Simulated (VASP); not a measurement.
Here is a VASP 6.6.1 calculation.

File INCAR:

```
SYSTEM = Al2O3
ALGO = Normal
EDIFF = 1E-7
ENCUT = 520
GGA = CA
ISIF = 2
ISMEAR = -1
LASPH = .TRUE.
LCHARG = .FALSE.
LREAL = Auto
LWAVE = .FALSE.
NBANDS = 64
NELM = 60
PREC = Accurate
SIGMA = 0.3
```

File KPOINTS:

```
k-points
0
G
  3 3 3
  0 0 0
```

POSCAR

```
Al2O3
1.0
   -2.3621000000     -1.3637590000      8.5873330000
    2.3621000000     -1.3637590000      8.5873330000
    0.0000000000      2.7275180000      8.5873330000
Al O
8 12
Direct
    0.2362895929      0.2425128688      0.1357538855
    0.2410817274      0.0950675874     -0.0195318039
    0.4888067987      0.3320395153      0.2381786475
    0.5535548691      0.4321798215      0.3716949094
    0.7618599555      0.7619022907      0.5941828714
    0.6663397732      0.5606710885      0.5655130803
    0.9455401854      0.8252658533      0.7432224728
    0.9822441837      1.0421908414      0.8826491651
    0.3599683179      1.0462220752      0.6071471588
    0.6640024042      0.3978832729      0.9043592560
    0.9314006651      0.7411462305      0.2696044103
    0.3414311261      0.5333789691      0.7819673933
    0.9782009939      0.1873792675      0.5434136719
    0.6383265540      0.9305665100      0.1625991234
    0.9225800169      0.4722603861      0.0624106434
    0.2081071490      0.8718385744      0.3675816987
    0.5479431961      0.1317457446      0.7739754275
    0.8157197855      0.0965292347      0.3064646362
    0.4544840306      0.7053201510      0.0629852455
    0.1909350430      0.4163700373      0.6040721890
```

Potentials or basis: VASP PAW LDA potentials, release 64 (Al, O).

Command:

```console
$ cat potpaw_LDA.64/Al/POTCAR potpaw_LDA.64/O/POTCAR > POTCAR
$ mpirun -np 1 vasp_std > vasp.out
```

Question: What does it give for the band gap on the k mesh?

Answer: 4.08 eV.

Question: What does it give for the pressure?

Answer: 27.1 GPa.

Question: Predict the largest force.

Answer: 11.728 eV/Å.

Forces on the atoms (eV/Å):
```
Al  -4.481  3.680  0.469
Al   3.455  2.651 -1.660
Al   5.683  7.133  7.373
Al   1.593 -0.210  1.308
Al  -2.859  2.037 -0.153
Al   2.668 -3.494 -1.946
Al   1.652  0.292  5.335
Al  -3.742 -0.903 -4.612
O   -1.981  3.352 -4.039
O    0.257 -9.397 -4.705
O   -3.894  2.703  4.165
O    3.699 -2.844  3.055
O    0.010 -0.023  1.432
O    0.973  0.118 -2.119
O   -0.987  2.680 -1.166
O   -1.693 -2.480  0.017
O   -0.703 -2.263 -0.555
O    1.104 -1.385 -0.549
O   -2.620 -3.603 -3.325
O    1.867  1.954  1.675
```

Caveat: the k points lie up to 0.52 Å⁻¹ apart; an odd mesh through Γ misses points on the zone boundary, where band edges can lie; forces of over 1 eV/Å act on the atoms, so gaps and moduli don't describe the material at rest.

The LDA single point behind this (20 atoms in its input) took 41 min (wall time) on one MPI rank of AMD EPYC 7R43 (Zen 3). The host was shared, so the time is rough.
